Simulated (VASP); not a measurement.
Set up this calculation in VASP 6.6.1, as the native input.

```yaml
Task: single point
Functional: PBE
Potentials_or_basis: VASP PAW PBE potentials, release 64 (H, Mo_sv)
Cutoff: 520 eV
k_mesh: 5 × 5 × 7
Occupations: gaussian, width 0.2 eV
Spin: no spin polarisation
Dipole_correction: no
Further_INCAR_settings: ALGO = Normal; EDIFF = 1e-07; NBANDS = 30
```

The structure of Mo3H lies in POSCAR:

```
Mo3H
1.0
    2.9372389306     -2.9401360631      0.0000000000
    2.9372389306      2.9401360631      0.0000000000
    0.0000000000      0.0000000000      3.1876861586
H Mo
1 3
Direct
    0.0000000000      0.0000000000      0.0000000000
    0.5000000000      0.5000000000      0.0000000000
    0.0000000000      0.5000000000      0.5000000000
    0.5000000000      0.0000000000      0.5000000000
```

The cell was generated, and may not be a known phase.

These files were run (other wordings do the same):

INCAR

```
SYSTEM = Mo3H
PREC = Accurate
ENCUT = 520
EDIFF = 1E-7
ISMEAR = 0
SIGMA = 0.2
LREAL = .False.
LASPH = .True.
NELM = 80
ALGO = Normal
ISIF = 2
LWAVE = .False.
LCHARG = .False.
GGA = PE
NBANDS = 30
```

KPOINTS

```
regular mesh
0
Gamma
  5 5 7
  0 0 0
```

Potentials or basis: VASP PAW PBE potentials, release 64 (H, Mo_sv).

The run is started by

```console
$ cat potpaw_PBE.64/H/POTCAR potpaw_PBE.64/Mo_sv/POTCAR > POTCAR
$ mpirun -np 1 vasp_std > vasp.out
```

It gave:

| Item | Value |
| --- | --- |
| Pressure | 0.4 GPa |
| Band gap on the k mesh | zero (an odd number of electrons rules out a gap without spin polarisation) |

Run time: 19 s on 1 thread of Intel(R) Xeon(R) 6975P-C (Granite Rapids) (shared host), peak memory 0.19 GiB.
